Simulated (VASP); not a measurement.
# PdS2 in VASP: a series of runs

The runs below take PdS2 through single point, with PBE, r2SCAN.

Everything below comes from runs of VASP 6.6.1. Logs are shortened: lines on timing, memory, paths and dates and some standing lists are left out, and cuts for length are marked.

## Step 1: The cell of the first run

The cell holds a slab with vacuum, 3 atoms: a = 3.513 Å, b = 3.513 Å, c = 29.741 Å, α = 90.00°, β = 90.00°, γ = 120.00°.

## Step 2: Single point, PBE

Contents of INCAR:

```
ALGO = Normal
DIPOL = 0.5 0.5 0.303
EDIFF = 1E-6
ENCUT = 400
GGA = PE
GGA_COMPAT = False
IDIPOL = 3
ISIF = 2
ISMEAR = 0
LASPH = True
LCHARG = False
LDIPOL = True
LREAL = False
LWAVE = False
NBANDS = 18
NELM = 120
NELMDL = -8
PREC = Accurate
SIGMA = 0.01
```

Contents of KPOINTS:

```
k-points
0
Gamma
  6 6 1
```

Contents of POSCAR:

```
PdS2
1.0
    3.5132946947      0.0000000000      0.0000000000
   -1.7566473474      3.0426024566      0.0000000000
    0.0000000000      0.0000000000     29.7412674448
Pd S
1 2
Direct
    0.0000000000      0.0000000000      0.3026098339
    0.3333333333      0.6666666667      0.3448169136
    0.6666666667      0.3333333333      0.2604027541
```

Potentials or basis: VASP PAW PBE potentials, release 64 (Pd, S).

On the command line:

```bash
$ cat potpaw_PBE.64/Pd/POTCAR potpaw_PBE.64/S/POTCAR > POTCAR
$ mpirun -np 1 vasp_std > vasp.out
```

OUTCAR:

```text
EDIFF = 1E-6
   ENCUT = 400
   GGA = PE
   ISIF = 2
   ISMEAR = 0
   LASPH = True
   LREAL = False
   NELM = 120
   NELMDL = -8
   PREC = Accurate

 ion  position               nearest neighbor table
   1  0.000  0.000  0.303-   2 2.39   2 2.39   2 2.39   3 2.39   3 2.39   3 2.39
   2  0.333  0.667  0.345-   1 2.39   1 2.39   1 2.39
   3  0.667  0.333  0.260-   1 2.39   1 2.39   1 2.39

  LATTYP: Found a hexagonal cell.
 ALAT       =     3.5132946947
 C/A-ratio  =     8.4653494880

  Lattice vectors:

 A1 = (   3.5132946947,   0.0000000000,   0.0000000000)
 A2 = (  -1.7566473474,   3.0426024566,   0.0000000000)
 A3 = (   0.0000000000,   0.0000000000,  29.7412674448)

Analysis of symmetry for initial positions (statically):
=====================================================================
 Subroutine PRICEL returns:
 Original cell was already a primitive cell.

 Routine SETGRP: Setting up the symmetry group for a
 hexagonal supercell.

 Subroutine GETGRP returns: Found 12 space group operations
 (whereof  6 operations were pure point group operations)
 out of a pool of 24 trial point group operations.

The static configuration has the point symmetry C_3v.
 The point group associated with its full space group is D_3d.

Analysis of symmetry for dynamics (positions and initial velocities):
=====================================================================
 Subroutine PRICEL returns:
 Original cell was already a primitive cell.

 Routine SETGRP: Setting up the symmetry group for a
 hexagonal supercell.

 Subroutine GETGRP returns: Found 12 space group operations
 (whereof  6 operations were pure point group operations)
 out of a pool of 24 trial point group operations.

The dynamic configuration has the point symmetry C_3v.
 The point group associated with its full space group is D_3d.

 Subroutine INISYM returns: Found 12 space group operations
 (whereof  6 operations are pure point group operations),
 and found     1 'primitive' translations

----------------------------------------------------------------------------------------

                                     Primitive cell

  volume of cell :     317.9210

  direct lattice vectors                    reciprocal lattice vectors
     3.513294695  0.000000000  0.000000000     0.284633111  0.164333003  0.000000000
    -1.756647347  3.042602457  0.000000000     0.000000000  0.328666007  0.000000000
     0.000000000  0.000000000 29.741267445     0.000000000  0.000000000  0.033623315

  length of vectors
     3.513294695  3.513294695 29.741267445     0.328666007  0.328666007  0.033623315

  position of ions in fractional coordinates (direct lattice)
     0.000000000  0.000000000  0.302609834
     0.333333333  0.666666667  0.344816914
     0.666666667  0.333333333  0.260402754

  ion indices of the primitive-cell ions
   primitive index   ion index
                 1           1
                 2           2
                 3           3

----------------------------------------------------------------------------------------

 KPOINTS: k-points

Automatic generation of k-mesh.
 Grid dimensions read from file:
 generate k-points for:    6    6    1

 Generating k-lattice:

  Cartesian coordinates                     Fractional coordinates (reciprocal lattice)
     0.047438852  0.027388834  0.000000000     0.166666667  0.000000000  0.000000000
     0.000000000  0.054777668  0.000000000     0.000000000  0.166666667  0.000000000
     0.000000000  0.000000000  0.033623315     0.000000000  0.000000000  1.000000000

  Length of vectors
     0.054777668  0.054777668  0.033623315

  Shift w.r.t. Gamma in fractional coordinates (k-lattice)
     0.000000000  0.000000000  0.000000000

 Subroutine IBZKPT returns following result:
 ===========================================

 Found      7 irreducible k-points:

 Following reciprocal coordinates:
            Coordinates               Weight
  0.000000  0.000000  0.000000      1.000000
  0.166667  0.000000  0.000000      6.000000
  0.333333  0.000000  0.000000      6.000000
  0.500000  0.000000  0.000000      3.000000
  0.166667  0.166667  0.000000      6.000000
  0.333333  0.166667  0.000000     12.000000
  0.333333  0.333333  0.000000      2.000000
   k-points           NKPTS =      7   k-points in BZ     NKDIM =      7   number of bands    NBANDS=     18
   number of dos      NEDOS =    301   number of ions     NIONS =      3
   total plane-waves  NPLWV = 112896
   dimension x,y,z NGX =    24 NGY =   24 NGZ =  196
   dimension x,y,z NGXF=    48 NGYF=   48 NGZF=  392
   ions per type =               1   2
   NGX,Y,Z   is equivalent  to a cutoff of  11.36, 11.36, 10.96 a.u.
   NGXF,Y,Z  is equivalent  to a cutoff of  22.71, 22.71, 21.91 a.u.
 SYSTEM =  unknown system
   PREC   = accura    normal or accurate (medium, high low for compatibility)
   ISTART =      0    job   : 0-new  1-cont  2-samecut
   ICHARG =      2    charge: 1-file 2-atom 10-const
   ISPIN  =      1    spin polarized calculation?
   LNONCOLLINEAR =      F non collinear calculations
   LSORBIT =      F    spin-orbit coupling
   LASPH  =      T    aspherical Exc in radial PAW
   ENCUT  =  400.0 eV  29.40 Ry    5.42 a.u.   5.73  5.73 48.50*2*pi/ulx,y,z
   NELM   =    120;   NELMIN=  2; NELMDL= -8     # of ELM steps
   EDIFF  = 0.1E-05   stopping-criterion for ELM
   LREAL  =      F    real-space projection
   EDIFFG = 0.1E-04   stopping-criterion for IOM
   NSW    =      0    number of steps for IOM
   IBRION =     -1    ionic relax: 0-MD 1-quasi-New 2-CG
   NFREE  =      0    steps in history (QN), initial steepest desc. (CG)
   ISIF   =      2    stress and relaxation
   ISYM   =      2    0-nonsym 1-usesym 2-fastsym
   POTIM  = 0.5000    time-step for ionic-motion
   TEBEG  =    0.0;   TEEND  =   0.0 temperature during run
   PSTRESS=    0.0 pullay stress
   NELECT =      22.0000    total number of electrons
   NUPDOWN=      -1.0000    fix difference up-down
   EMIN   =  10.00;   EMAX   =-10.00  energy-range for DOS
   EFERMI =   0.00;   METHOD = LEGACY
   ISMEAR =     0;   SIGMA  =   0.01  broadening in eV -4-tet -1-fermi 0-gaus
   EFERMI_NEDOS =   21; number of points for ismear=-14 and -15
   IALGO  =     38    algorithm
   IMIX   =      4    mixing-type and parameters
     AMIX     =   0.40;   BMIX     =  1.00
     AMIX_MAG =   1.60;   BMIX_MAG =  1.00
  volume/ion in A,a.u.               =     105.97       715.15
  Fermi-wavevector in a.u.,A,eV,Ry     =   0.672114  1.270110  6.146249  0.451737
  Thomas-Fermi vector in A             =   1.748136
   LORBIT       =      0    0 simple, 1 ext, 2 COOP (PROOUT), +10 PAW based schemes
   GGA     = PE    functional components
   LHFCALC =     F    Hartree Fock is set to
   AEXX    =    0.0000 exact exchange contribution
   IVDW    =     0    specifies the selected vdW correction
   LEPSILON=     F    determine dielectric tensor
   LRPA    =     F    only Hartree local field effects (RPA)
 non-spin polarized calculation
 Gauss-broadening in eV      SIGMA  =   0.01
  energy-cutoff  :      400.00
  volume of cell :      317.92
 maximum number of plane-waves:      5812
 NGX is ok and might be reduce to    24
   NGX = 11   NGY = 11   NGZ = 97

 dipolmoment           0.000000      0.000000     -0.000003 electrons x Angstroem

 number of electron      21.9999997 magnetization

 dipolmoment           0.000000      0.000000      0.000004 electrons x Angstroem

 Free energy of the ion-electron system (eV)
  ---------------------------------------------------
  ext. energy  EPLUGINS =         0.00000000
  ---------------------------------------------------
  free energy    TOTEN  =       -13.97862918 eV

  energy without entropy =      -13.97862918  energy(sigma->0) =      -13.97862918

 E-fermi :  -4.1926     XC(G=0):  -2.2385

 val. band max:       -4.2413121970   @ k =   0.0000   0.0000   0.0000
 cond. band min:      -2.7550509859   @ k =   0.1667   0.0000   0.0000
 fundamental gap:      1.4862612111
 Fermi energy:        -4.1925572788

 k-point     1 :       0.0000    0.0000    0.0000
  band No.  band energies     occupation
      1     -17.8075      2.00000
      2     -16.0210      2.00000
      3      -9.4260      2.00000
      4      -9.4260      2.00000
      5      -9.2688      2.00000
      6      -7.2788      2.00000
[... 10 lines left out ...]
     17       2.1989      0.00000
     18       2.4322      0.00000

 k-point     2 :       0.1667    0.0000    0.0000
  band No.  band energies     occupation
      1     -17.5099      2.00000
      2     -16.0336      2.00000
      3      -9.4384      2.00000
      4      -9.2623      2.00000
      5      -8.9688      2.00000
      6      -7.6573      2.00000
[... 10 lines left out ...]
     17       2.7989      0.00000
     18       3.1769      0.00000

 k-point     3 :       0.3333    0.0000    0.0000
  band No.  band energies     occupation
      1     -16.7983      2.00000
      2     -16.0753      2.00000
      3      -9.4468      2.00000
      4      -9.0271      2.00000
      5      -8.6609      2.00000
      6      -8.1528      2.00000
[... 10 lines left out ...]
     17       3.8105      0.00000
     18       3.9317      0.00000

 k-point     4 :       0.5000    0.0000    0.0000
  band No.  band energies     occupation
      1     -16.3298      2.00000
      2     -16.1257      2.00000
      3      -9.9774      2.00000
      4      -8.9942      2.00000
      5      -8.2020      2.00000
      6      -7.9305      2.00000
[... 10 lines left out ...]
     17       4.5302      0.00000
     18       5.4251      0.00000

 k-point     5 :       0.1667    0.1667    0.0000
  band No.  band energies     occupation
      1     -16.9985      2.00000
      2     -16.0608      2.00000
      3      -9.3033      2.00000
      4      -9.1546      2.00000
      5      -8.5324      2.00000
      6      -7.9148      2.00000
[... 10 lines left out ...]
     17       3.6347      0.00000
     18       3.8873      0.00000

 k-point     6 :       0.3333    0.1667    0.0000
  band No.  band energies     occupation
      1     -16.3619      2.00000
      2     -16.1056      2.00000
      3      -9.5573      2.00000
      4      -9.1162      2.00000
      5      -8.2801      2.00000
      6      -7.8709      2.00000
[... 10 lines left out ...]
     17       4.7288      0.00000
     18       5.1739      0.00000

 k-point     7 :       0.3333    0.3333    0.0000
  band No.  band energies     occupation
      1     -16.1221      2.00000
      2     -16.1221      2.00000
      3      -9.1679      2.00000
      4      -9.1679      2.00000
      5      -8.6414      2.00000
      6      -7.7538      2.00000
[... 10 lines left out ...]
     17       5.3749      0.00000
     18       5.7139      0.00000

------------------------ aborting loop because EDIFF is reached ----------------------------------------

 vacuum level on the upper side and lower side of the slab       (xc-potential included)        -0.006        -0.007

  FORCE on cell =-STRESS in cart. coord.  units (eV):
  Direction    XX          YY          ZZ          XY          YZ          ZX
  --------------------------------------------------------------------------------------
  -------------------------------------------------------------------------------------
  Total        0.6747828      0.6747828      0.0659895     -0.0000000      0.0000000     -0.0000000
  in kB        3.4005982      3.4005982      0.3325570     -0.0000000      0.0000000     -0.0000000
  external PRESSURE =       2.3779178 kB  Pullay stress =       0.0000000 kB

 VOLUME and BASIS-vectors are now :
 -----------------------------------------------------------------------------
  energy-cutoff  :      400.00
  volume of cell :      317.92
      direct lattice vectors                 reciprocal lattice vectors
     3.513294695  0.000000000  0.000000000     0.284633111  0.164333003  0.000000000
    -1.756647347  3.042602457  0.000000000     0.000000000  0.328666007  0.000000000
     0.000000000  0.000000000 29.741267445     0.000000000  0.000000000  0.033623315

 POSITION                                       TOTAL-FORCE (eV/Angst)
 -----------------------------------------------------------------------------------
      0.00000      0.00000      9.00000        -0.000000     -0.000000      0.000000
     -0.00000      2.02840     10.25529        -0.000000      0.000000      0.050281
      1.75665      1.01420      7.74471         0.000000     -0.000000     -0.050281
 -----------------------------------------------------------------------------------
    total drift:                                0.000000      0.000000      0.000009

  FREE ENERGIE OF THE ION-ELECTRON SYSTEM (eV)
  ---------------------------------------------------
  free  energy   TOTEN  =       -13.9786291789 eV

  energy  without entropy=      -13.9786291789  energy(sigma->0) =      -13.97862918

 vacuum level on the upper side and lower side of the slab         2.033         2.033
```

Wall time 61 s (1 thread of Intel Xeon 6975P-C, shared host); peak memory 0.31 GiB.

Results:

```yaml
Free_energy: -13.9786 eV
Largest_force: 0.050 eV/Å
Band_gap_on_the_k_mesh: 1.49 eV, indirect (least direct gap 1.58 eV)
```

Forces in eV/Å, atoms in the order of the input:
```
Pd   0.000  0.000  0.000
S    0.000  0.000  0.050
S    0.000  0.000 -0.050
```

## Step 3: Single point, PBE

Contents of INCAR:

```
SYSTEM = PdS2
  PREC = Accurate
  ENCUT = 400
  EDIFF = 1E-6
  ISMEAR = 0
  SIGMA = 0.01
  LREAL = .False.
  LASPH = .True.
  NELM = 120
  ALGO = Normal
  ISIF = 2
  LWAVE = .False.
  LCHARG = .False.
  LDIPOL = .True.
  IDIPOL = 3
  DIPOL = 0.5 0.5 0.303
  GGA = PE
  NBANDS = 18
  GGA_COMPAT = .False.
  NELMDL = -8
```

Contents of KPOINTS:

```
regular mesh
0
Gamma
  6 6 1
  0 0 0
```

POSCAR is that of step 2.

Potentials or basis: VASP PAW PBE potentials, release 64 (Pd, S).

On the command line:

```bash
$ cat potpaw_PBE.64/Pd/POTCAR potpaw_PBE.64/S/POTCAR > POTCAR
$ mpirun -np 1 vasp_std > vasp.out
```

It took 58 s on 1 thread of Intel Xeon 6975P-C, shared host; peak memory 0.31 GiB.

Results (log left out):

- Free energy: -13.9786 eV
- Largest force: 0.050 eV/Å
- Band gap on the k mesh: 1.49 eV, indirect (least direct gap 1.58 eV)

Forces on the atoms (eV/Å):
```
Pd   0.000  0.000  0.000
S    0.000  0.000  0.050
S    0.000  0.000 -0.050
```

Levels at points of the mesh, in eV from the valence-band top:
```tsv
k point	band 9	band 10	band 11	band 12	band 13	band 14
(0.00, 0.00, 0.00)	-0.63	0.00	0.00	2.57	2.57	5.59
(0.50, 0.00, 0.00)	-1.73	-1.69	-1.37	2.11	2.34	6.26
```

## Step 4: Single point, r2SCAN

POSCAR is that of step 3.

Contents of INCAR.step1:

```
ALGO = Normal
DIPOL = 0.5 0.5 0.303
EDIFF = 1E-5
ENCUT = 440
GGA = PE
GGA_COMPAT = F
IDIPOL = 3
ISMEAR = 0
LASPH = T
LCHARG = F
LDIPOL = T
LREAL = F
LWAVE = T
NBANDS = 18
NELM = 120
NELMDL = -8
PREC = Accurate
SIGMA = 0.01
```

Contents of INCAR.step2:

```
ALGO = Normal
DIPOL = 0.5 0.5 0.303
EDIFF = 1E-6
ENCUT = 440
GGA_COMPAT = F
IDIPOL = 3
ISIF = 2
ISMEAR = 0
ISTART = 1
LASPH = T
LCHARG = F
LDIPOL = T
LMIXTAU = T
LREAL = F
LWAVE = F
METAGGA = R2SCAN
NBANDS = 18
NELM = 120
PREC = Accurate
SIGMA = 0.01
```

Contents of KPOINTS:

```
k-points
0
Gamma
  6 6 1
```

On the command line:

```bash
$ cat potpaw_PBE.64/Pd/POTCAR potpaw_PBE.64/S/POTCAR > POTCAR
$ cp INCAR.step1 INCAR
$ mpirun -np 1 vasp_std > vasp.out
$ cp INCAR.step2 INCAR
$ mpirun -np 1 vasp_std > vasp.out
```

Wall time 2.8 min (1 thread of Intel Xeon 6975P-C, shared host); peak memory 0.39 GiB.

Results (log left out):

| Item | Value |
| --- | --- |
| Free energy | -39.6445 eV |
| Largest force | 0.021 eV/Å |
| Band gap on the k mesh | 1.66 eV, indirect (least direct gap 1.77 eV) |

Forces on the atoms (eV/Å):
```
Pd   0.000  0.000  0.000
S    0.000  0.000 -0.021
S    0.000  0.000  0.021
```

Levels at points of the mesh, in eV from the valence-band top:
| k point | band 7 | band 8 | band 9 | band 10 | band 11 | band 12 | band 13 | band 14 | band 15 | band 16 |
| --- | --- | --- | --- | --- | --- | --- | --- | --- | --- | --- |
| (0.00, 0.00, 0.00) | -3.18 | -1.06 | -0.62 | 0.00 | 0.00 | 2.74 | 2.74 | 6.34 | 6.51 | 6.69 |
| (0.50, 0.00, 0.00) | -2.66 | -2.58 | -1.82 | -1.74 | -1.40 | 2.28 | 2.51 | 6.77 | 7.63 | 9.16 |

Caveat: the PAW data sets were made with another functional, which shifts forces and pressure a little.

## Step 5: Single point, r2SCAN

POSCAR is that of step 4.

Contents of INCAR.step1:

```
SYSTEM = PdS2
  PREC = Accurate
  ENCUT = 440
  ISMEAR = 0
  SIGMA = 0.01
  LREAL = .False.
  LASPH = .True.
  NELM = 120
  LDIPOL = .True.
  IDIPOL = 3
  DIPOL = 0.5 0.5 0.303
  NBANDS = 18
  GGA = PE
  ALGO = Normal
  EDIFF = 1E-5
  LWAVE = .True.
  LCHARG = .False.
  GGA_COMPAT = .False.
  NELMDL = -8
```

Contents of INCAR.step2:

```
SYSTEM = PdS2
  PREC = Accurate
  ENCUT = 440
  EDIFF = 1E-6
  ISMEAR = 0
  SIGMA = 0.01
  LREAL = .False.
  LASPH = .True.
  NELM = 120
  ALGO = Normal
  ISIF = 2
  LWAVE = .False.
  LCHARG = .True.
  LDIPOL = .True.
  IDIPOL = 3
  DIPOL = 0.5 0.5 0.303
  METAGGA = R2SCAN
  LMIXTAU = .True.
  LELF = .True.
  LVHAR = .True.
  LVACPOTAV = .True.
  NBANDS = 18
  ISTART = 1
  GGA_COMPAT = .False.
```

Contents of KPOINTS:

```
Automatic mesh
0
Gamma
  6 6 1
  0 0 0
```

On the command line:

```bash
$ cat potpaw_PBE.64/Pd/POTCAR potpaw_PBE.64/S/POTCAR > POTCAR
$ cp INCAR.step1 INCAR
$ mpirun -np 1 vasp_std > vasp.out
$ cp INCAR.step2 INCAR
$ mpirun -np 1 vasp_std > vasp.out
```

It took 2.9 min on 1 thread of Intel Xeon 6975P-C, shared host; peak memory 0.39 GiB.

The run converged. Its results:

```yaml
Free_energy: -39.6445 eV
Largest_force: 0.021 eV/Å
Band_gap_on_the_k_mesh: 1.66 eV, indirect (least direct gap 1.77 eV)
Ionisation_potential_of_the_upper_face: 6.57 eV
```

Forces on the atoms (eV/Å):
```
Pd   0.000  0.000  0.000
S    0.000  0.000 -0.021
S    0.000  0.000  0.021
```

Levels at points of the mesh, in eV from the valence-band top:
```csv
k point,band 8,band 9,band 10,band 11,band 12,band 13,band 14,band 15
"(0.00, 0.00, 0.00)",-1.06,-0.62,0.00,0.00,2.74,2.74,6.34,6.51
"(0.50, 0.00, 0.00)",-2.58,-1.82,-1.74,-1.40,2.28,2.51,6.77,7.63
```

Caveat: the PAW data sets were made with another functional, which shifts forces and pressure a little.
